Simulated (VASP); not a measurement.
# KCl: single point with PBE

Crystal: KCl.

```
CELL_PARAMETERS angstrom
0.00000 3.14485 3.14485
3.14485 0.00000 3.14485
3.14485 3.14485 0.00000
ATOMIC_POSITIONS crystal
K 0.00000 0.00000 0.00000
Cl 0.50000 0.50000 0.50000
```

```json
{"Program": "VASP 6.6.1", "Task": "single point", "Functional": "PBE", "Potentials or basis": "VASP PAW PBE potentials, release 64 (K_sv, Cl)", "Cutoff": "500 eV", "k mesh": "2 × 2 × 2", "Occupations": "gaussian, width 0.01 eV", "Spin": "no spin polarisation"}
```

The pressure is 1.2 GPa and the band gap on the k mesh is 5.16 eV.

Levels at points of the mesh, in eV from the valence-band top:
| k point | band 6 | band 7 | band 8 | band 9 | band 10 | band 11 |
| --- | --- | --- | --- | --- | --- | --- |
| (0.00, 0.00, 0.00) | 0.00 | 0.00 | 0.00 | 5.16 | 8.33 | 8.33 |
| (0.50, 0.00, 0.00) | -1.07 | -0.33 | -0.33 | 7.56 | 8.58 | 10.47 |
| (0.50, 0.50, 0.00) | -0.67 | -0.23 | -0.23 | 6.49 | 8.31 | 10.07 |

It took 4.2 s on 1 thread of AMD EPYC 7R13 Processor (Zen 3), with other jobs on the host, peak memory 0.14 GiB.

Caveat: the k points lie up to 0.87 Å⁻¹ apart.
